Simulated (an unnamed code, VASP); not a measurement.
# I in VASP and in the unnamed code

```
CELL_PARAMETERS angstrom
-1.61746 1.61746 4.26481
1.61746 -1.61746 4.26481
1.61746 1.61746 -4.26481
ATOMIC_POSITIONS crystal
I 0.00000 0.00000 0.00000
```

Alike in both runs: task electric field gradients; functional PBE; k mesh 18 × 18 × 18; occupations fermi-dirac, width 0.08 eV; non-collinear spin, spin-orbit coupling.

|  | VASP | unnamed code |
| --- | --- | --- |
| version | VASP 6.6.1 | unnamed code |
| potentials or method | VASP PAW PBE potentials, release 64 (I) | PAW with the unnamed code's default frozen-core files, fully relativistic files with spin-orbit coupling |
| plane-wave cutoff (eV) | 400 | 420 |
| valence electrons in the cell | 7 | 17 |

|  | VASP | unnamed code | unnamed code less VASP |
| --- | --- | --- | --- |
| pressure (GPa) | 0.5 | 0.6 | +0.06 |
| traceless stress, the component that is largest in VASP (GPa) | -0.35 | -0.41 | -0.061 |
| size of Vzz on the site where it differs most (V/Å²) | 751.9 | 769.4 | +17.56 |

VASP's potentials hold 7 valence electrons a cell and the unnamed code's 17, so a difference there can come from the potentials and not from the codes.

How long it took:

- unnamed code: 98 s of wall time on 1 thread of an Arm Neoverse V2, started by `dft run input.yaml --threads 1 --pin off --max-ram 2048MiB --backend cpu --events-out ev --progress --plain --runs-dir out`.

Each time is that of a single run on a shared host, so it is rough. A time includes anything else that the run computed. The unnamed code was a development build. These times show the scale of the cost.
